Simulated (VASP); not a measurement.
A run of VASP 6.6.1 is set up as follows.

Contents of POSCAR:

```
CaVO2
1.0
    3.9017029000      0.0000000000      0.0000000000
    0.0000000000      3.9017029000      0.0000000000
    0.0000000000      0.0000000000      3.3637380500
Ca V O
1 1 2
Direct
    0.5000000000      0.5000000000      0.5000000000
    0.0000000000      0.0000000000      0.0000000000
    0.5000000000      0.0000000000      0.0000000000
    0.0000000000      0.5000000000      0.0000000000
```

File INCAR.step1:

```
SYSTEM = CaVO2
PREC = Accurate
ENCUT = 660
ISMEAR = 1
SIGMA = 0.0606
LREAL = .False.
LASPH = .True.
NELM = 120
NBANDS = 26
GGA = PE
ALGO = Normal
EDIFF = 1E-5
LWAVE = .True.
LCHARG = .False.
GGA_COMPAT = .False.
```

File INCAR.step2:

```
SYSTEM = CaVO2
PREC = Accurate
ENCUT = 660
EDIFF = 1E-6
ISMEAR = 1
SIGMA = 0.0606
LREAL = .False.
LASPH = .True.
NELM = 120
ALGO = Normal
ISIF = 2
LWAVE = .False.
LCHARG = .True.
METAGGA = R2SCAN
LMIXTAU = .True.
LELF = .True.
LVHAR = .True.
NBANDS = 26
ISTART = 1
GGA_COMPAT = .False.
```

File KPOINTS:

```
Automatic mesh
0
Gamma
  7 7 8
  0 0 0
```

Potentials or basis: VASP PAW PBE potentials, release 64 (Ca_sv, V_sv, O).

Run with:

```console
$ cat potpaw_PBE.64/Ca_sv/POTCAR potpaw_PBE.64/V_sv/POTCAR potpaw_PBE.64/O/POTCAR > POTCAR
$ cp INCAR.step1 INCAR
$ mpirun -np 1 vasp_std > vasp.out
$ cp INCAR.step2 INCAR
$ mpirun -np 1 vasp_std > vasp.out
```

What does it give for the band gap on the k mesh?

Zero (an odd number of electrons rules out a gap without spin polarisation).

Predict the pressure.

-10.5 GPa.

Stress tensor (GPa, compression positive):
```
-11.74   0.00   0.00
  0.00 -11.74   0.00
  0.00   0.00  -8.01
```

Caveat: the cell stands under tension; the PAW data sets were made with another functional, which shifts forces and pressure a little; an odd number of electrons without spin polarisation forces a metal; a magnetic or distorted state may lie lower; the run has no spin polarisation; semilocal functionals often make such compounds metallic where correlation or magnetic order opens a gap, which also shifts bond lengths. With open d or f shells a metallic result of r2SCAN can be an artefact of self-interaction; +U or a hybrid may open a gap.

Run time: a run of the r2SCAN single point behind this (4 atoms in its input) took 4.7 min of wall time on one MPI rank of AMD EPYC 7R13 (Zen 3). The host was shared, so the time is rough.
